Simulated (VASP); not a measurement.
A run of VASP 6.6.1 is set up as follows.

Contents of INCAR:

```
SYSTEM = LiTe64Mo32
PREC     = Accurate       ! precision mode
ENCUT    = 520            ! plane-wave cutoff, eV
EDIFF    = 1E-7           ! SCF threshold, eV
ISMEAR   = -1             ! smearing method
SIGMA    = 0.01           ! smearing width, eV
LREAL    = Auto         
LASPH    = .True.         ! aspherical terms in the spheres
NELM     = 60             ! most SCF steps
ALGO     = Normal         ! electronic algorithm
ISIF     = 2              ! what is computed and relaxed
LWAVE    = .False.        ! write WAVECAR
LCHARG   = .False.        ! write CHGCAR
GGA      = PE             ! functional
NELECT   = 834.0        
NBANDS   = 472            ! bands
LUSENCCL = .False.
```

File KPOINTS:

```
Automatic mesh
0
Gamma
  1 1 1
  0.25 0.25 0.25
```

File POSCAR:

```
LiTe64Mo32
1.0
   13.8921591300      0.0000000000      0.0000000000
   -6.9460795700     12.0309627200      0.0000000000
    0.0000000000      0.0000000000     13.7729284500
Te Mo Li
64 32 1
Direct
    0.0791184262      0.1650097375      0.6125015483
    0.1708665657      0.0868721003      0.1196537836
    0.1663122971      0.0834505121      0.3871211572
    0.0821039532      0.1663329899      0.8805928270
    0.0787205493      0.4168462755      0.6143053767
    0.1707438234      0.3358762797      0.1197604421
    0.1661977909      0.3346462036      0.3871464242
    0.0797603549      0.4158717899      0.8811708450
    0.0799338638      0.6653010392      0.6169278401
    0.1692605648      0.5851259923      0.1187597834
    0.1684421108      0.5854294593      0.3829079646
    0.0818355947      0.6663177492      0.8809551319
    0.0787450003      0.9127049311      0.6141475308
    0.1694151616      0.8360970135      0.1185013054
    0.1685483026      0.8349584513      0.3830577512
    0.0798161894      0.9146457566      0.8809641351
    0.3306747539      0.1641409791      0.6157162604
    0.4184952940      0.0859976067      0.1196611894
    0.4198945725      0.0832063920      0.3872101724
    0.3258934853      0.1520195883      0.8716356905
    0.3306436506      0.4173710049      0.6160256354
    0.4229594438      0.3376864424      0.1390926416
    0.4202892124      0.3361204830      0.3858981784
    0.3259119019      0.4241857546      0.8718162621
    0.3305678094      0.6674116766      0.6132112013
    0.4184890345      0.5844942058      0.1196805027
    0.4199313369      0.5885804956      0.3873134184
    0.3318190483      0.6682997186      0.8811703367
    0.3305592350      0.9137294542      0.6130303392
    0.4183904498      0.8351571054      0.1179184228
    0.4192524788      0.8355503407      0.3839582133
    0.3318189003      0.9141952524      0.8809261621
    0.5840883663      0.1670517187      0.6146092337
    0.6683863370      0.0858892197      0.1187476582
    0.6694487734      0.0849382567      0.3829128293
    0.5809353913      0.1646165852      0.8817758724
    0.5794765733      0.4151149926      0.6169947830
    0.6692583558      0.3358131094      0.1193155839
    0.6718252016      0.3345542741      0.3872960656
    0.5791533545      0.4148052917      0.8825744680
    0.5838651419      0.6675920445      0.6145559407
    0.6691982877      0.5852639696      0.1192137174
    0.6717563669      0.5890231035      0.3874160110
    0.5809227327      0.6669645802      0.8822020708
    0.5826209193      0.9166012942      0.6162188405
    0.6682668493      0.8342165323      0.1187008272
    0.6693619488      0.8361376586      0.3829314891
    0.5812896283      0.9160086567      0.8807500920
    0.8316814151      0.1663323249      0.6161959696
    0.9204622071      0.0862154612      0.1184941900
    0.9181092152      0.0849763252      0.3829220502
    0.8317174268      0.1658630358      0.8817791397
    0.8298977363      0.4160263909      0.6171861003
    0.9194812025      0.3358556663      0.1176793306
    0.9188647181      0.3350193242      0.3838152517
    0.8299512977      0.4150770904      0.8825527588
    0.8297813386      0.6644891341      0.6174643273
    0.9184836735      0.5851250780      0.1183719211
    0.9191756072      0.5854602964      0.3831942509
    0.8299281130      0.6655019375      0.8822617531
    0.8315209037      0.9161969209      0.6163072023
    0.9195204585      0.8354373822      0.1179260464
    0.9189517985      0.8356411065      0.3834255016
    0.8316920624      0.9166447654      0.8816859134
    0.0870960349      0.1694882652      0.2524458043
    0.1591549695      0.0791992314      0.7450321141
    0.0852030747      0.4176181173      0.2512713264
    0.1589084457      0.3305652334      0.7452645265
    0.0853810087      0.6688085723      0.2503738412
    0.1654677155      0.5824730043      0.7481572301
    0.0857173795      0.9197126828      0.2512209377
    0.1654031510      0.8335696181      0.7480025063
    0.3330231534      0.1626578891      0.2569668472
    0.4174576310      0.0786051808      0.7452203819
    0.3329276730      0.4224602069      0.2570720535
    0.4124626910      0.3313662500      0.7485741349
    0.3365885488      0.6693336342      0.2514902341
    0.4176657617      0.5896430041      0.7455935778
    0.3364782768      0.9191552877      0.2514834817
    0.4139725999      0.8322810263      0.7472898039
    0.5849859944      0.1695721321      0.2524111711
    0.6654901504      0.0834388755      0.7488848169
    0.5947327505      0.4233637090      0.2569115938
    0.6627135206      0.3316057154      0.7497361972
    0.5850090257      0.6672433609      0.2523983924
    0.6622102730      0.5816199553      0.7498081499
    0.5846775714      0.9182162107      0.2504651072
    0.6651919509      0.8323199259      0.7489501624
    0.8362058696      0.1695688905      0.2503005815
    0.9157426457      0.0833093763      0.7485677456
    0.8354901170      0.4177723028      0.2512521584
    0.9137010152      0.3328599791      0.7490542071
    0.8351822820      0.6691880099      0.2512676961
    0.9132816190      0.5817576002      0.7500986473
    0.8360003762      0.9186228282      0.2502683443
    0.9138259535      0.8317763285      0.7489593834
    0.3676002790      0.3085945893     -0.0270945283
```

Potentials or basis: VASP PAW PBE potentials, release 64 (Te, Mo_sv, Li_sv).

Command:

```bash
$ cat potpaw_PBE.64/Te/POTCAR potpaw_PBE.64/Mo_sv/POTCAR potpaw_PBE.64/Li_sv/POTCAR > POTCAR
$ mpirun -np 1 vasp_std > vasp.out
```

What does it give for the largest force?

0.192 eV/Å.

Forces on the atoms (eV/Å):
```
Te   0.000 -0.004 -0.017
Te  -0.007 -0.001 -0.015
Te  -0.005 -0.002  0.012
Te   0.004  0.002  0.024
Te   0.011 -0.003 -0.020
Te  -0.001  0.000 -0.021
Te  -0.014  0.003  0.015
Te   0.007 -0.002  0.014
Te   0.009 -0.005 -0.011
Te  -0.001 -0.003 -0.021
Te  -0.004 -0.002  0.015
Te   0.003 -0.003  0.016
Te   0.002 -0.001 -0.018
Te  -0.011  0.001 -0.010
Te  -0.005  0.000  0.012
Te   0.001  0.009  0.019
Te   0.000 -0.004 -0.019
Te  -0.006  0.001 -0.014
Te  -0.004  0.000  0.020
Te  -0.004  0.002  0.018
Te   0.005 -0.008 -0.006
Te  -0.008 -0.016  0.007
Te  -0.007 -0.002  0.021
Te   0.007 -0.005  0.020
Te   0.003 -0.004 -0.011
Te  -0.002 -0.009 -0.021
Te  -0.008  0.004  0.018
Te   0.006  0.001  0.012
Te  -0.003 -0.002 -0.008
Te  -0.007  0.001 -0.017
Te  -0.008  0.000  0.009
Te  -0.002  0.006  0.018
Te   0.001 -0.004 -0.022
Te  -0.014  0.002 -0.014
Te  -0.009  0.000  0.012
Te  -0.001  0.000  0.024
Te   0.006 -0.005 -0.015
Te  -0.012 -0.003 -0.014
Te  -0.009  0.002  0.021
Te   0.024  0.017  0.000
Te  -0.006  0.008 -0.018
Te  -0.006 -0.007 -0.019
Te  -0.006 -0.002  0.019
Te   0.005 -0.001  0.016
Te  -0.004 -0.002 -0.012
Te  -0.002 -0.003 -0.020
Te  -0.009  0.002  0.017
Te   0.002 -0.003  0.019
Te   0.002 -0.008 -0.010
Te  -0.006 -0.009 -0.014
Te  -0.005 -0.003  0.014
Te   0.004 -0.002  0.018
Te   0.011  0.000 -0.019
Te  -0.009 -0.004 -0.011
Te  -0.007 -0.002  0.009
Te   0.011  0.006  0.011
Te   0.007  0.008 -0.021
Te  -0.011  0.000 -0.013
Te  -0.006  0.000  0.011
Te   0.005  0.009  0.012
Te   0.003 -0.005 -0.018
Te  -0.007 -0.003 -0.016
Te  -0.011  0.002  0.024
Te   0.001 -0.002  0.015
Mo   0.006 -0.010  0.002
Mo  -0.011 -0.009  0.011
Mo   0.010  0.001  0.007
Mo   0.007  0.011 -0.002
Mo   0.005 -0.012  0.001
Mo  -0.018  0.008  0.002
Mo  -0.007 -0.023 -0.001
Mo  -0.010  0.009  0.002
Mo   0.000 -0.012  0.010
Mo   0.002  0.015  0.006
Mo   0.002 -0.009  0.001
Mo  -0.011  0.016 -0.002
Mo  -0.001 -0.019  0.006
Mo  -0.001 -0.013 -0.008
Mo  -0.002 -0.005 -0.002
Mo   0.000  0.007  0.002
Mo   0.005 -0.010 -0.003
Mo  -0.014  0.007 -0.002
Mo  -0.003 -0.009  0.000
Mo  -0.004 -0.010 -0.008
Mo  -0.003 -0.010  0.002
Mo   0.010  0.023 -0.004
Mo   0.006  0.000 -0.001
Mo   0.002  0.019  0.004
Mo  -0.005 -0.015  0.001
Mo  -0.013 -0.004  0.002
Mo  -0.007 -0.004  0.003
Mo   0.004  0.000 -0.002
Mo   0.013  0.008 -0.006
Mo  -0.007  0.020 -0.001
Mo   0.010 -0.015 -0.002
Mo  -0.008 -0.001  0.001
Li   0.154  0.108 -0.043
```

Caveat: the cell carries a net charge on a neutralising background, which shifts energy and pressure.

Timing: the PBE single point behind this (97 atoms in its input) took 15 min on one NVIDIA H100 GPU, with one MPI rank of AMD EPYC 7R13 (Zen 3). The host and GPU were shared with other jobs.
